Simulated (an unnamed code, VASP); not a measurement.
## One calculation of SnSe, two programs

POSCAR

```
SnSe
1.0
    4.3932471935      0.0000000000      0.0000000000
    0.0000000000      4.1789424523      0.0000000000
    0.0000000000      0.0000000000     10.9898489716
Sn Se
2 2
Direct
    0.5000000000      0.0000000000      0.3713940265
    0.0000000000      0.5000000000      0.6286059735
    0.5000000000      0.0000000000      0.6150878825
    0.0000000000      0.5000000000      0.3849121175
```

The input INCAR.step1:

```
  PREC = Accurate
  ENCUT = 520
  ISMEAR = 0
  SIGMA = 0.05
  LREAL = False
  LASPH = True
  NELM = 80
  NBANDS = 28
  GGA = PE
  ALGO = Normal
  EDIFF = 1E-4
  LWAVE = True
  LCHARG = False
```

The input INCAR.step2:

```
  PREC = Accurate
  ENCUT = 520
  EDIFF = 1E-7
  ISMEAR = 0
  SIGMA = 0.05
  LREAL = False
  LASPH = True
  NELM = 80
  ALGO = Normal
  ISIF = 2
  LWAVE = False
  LCHARG = False
  METAGGA = R2SCAN
  LMIXTAU = True
  NBANDS = 28
  ISTART = 1
```

File KPOINTS:

```
regular mesh
0
Gamma
  6 6 4
```

Input for the unnamed code:

```yaml
crystal:
  lattice:
    - [4.3932471935, 0.0, 0.0]
    - [0.0, 4.1789424523, 0.0]
    - [0.0, 0.0, 10.9898489716]
  atoms:
    - { symbol: Sn, position: [0.5, 0.0, 0.3713940265] }
    - { symbol: Sn, position: [0.0, 0.5, 0.6286059735] }
    - { symbol: Se, position: [0.5, 0.0, 0.6150878825] }
    - { symbol: Se, position: [0.0, 0.5, 0.3849121175] }
basis:
  ecutwfc: 500
kpoints:
  mp_grid: { grid: [6, 6, 4] }
hamiltonian:
  xc: r2scan
scf:
  occupations: { method: gaussian, width: 0.05 }
output:
  forces: true
  stress: true
  eigenvalues: true
```

Change from the starting cell: strain +0.0250 x Voigt [1, -1, 0, 0, 0, 0], atoms carried along.

Alike in both runs: task single point; functional r2SCAN; k mesh 6 × 6 × 4; occupations gaussian, width 0.05 eV; no spin polarisation.

|  | VASP | unnamed code |
| --- | --- | --- |
| version | VASP 6.6.1 | unnamed code |
| potentials or method | VASP PAW PBE potentials, release 64 (Sn_d, Se) | scalar-relativistic, plane waves, PAW |
| plane-wave cutoff (eV) | 520 | 500 |
| valence electrons in the cell | 40 | 60 |

|  | VASP | unnamed code | unnamed code less VASP |
| --- | --- | --- | --- |
| gap on the k mesh at the Fermi level (eV) | 1.48 | 1.49 | +0.006 |
| least direct gap on the mesh (eV) | 1.68 | 1.69 | +0.006 |
| rms of the force components (eV/Å) | 0.004 | 0.005 | +0.0010 |

VASP's potentials were made for PBE, not for r2SCAN. Atom by atom the forces differ by 0.008 eV/Å (rms over components). VASP's potentials hold 40 valence electrons a cell and the unnamed code's 60, so a difference there can come from the potentials and not from the codes.

How long it took:

- unnamed code: 28 s of wall time on 1 thread of an Intel Xeon Platinum 8488C (Sapphire Rapids), started by `dft run input.yaml --threads 1 --pin off --max-ram 2560MiB --backend cpu --events-out ev --progress --plain --runs-dir out`.

Each time is that of a single run on a shared host, so it is rough. A time includes anything else that the run computed. The unnamed code was a development build. These times show the scale of the cost.
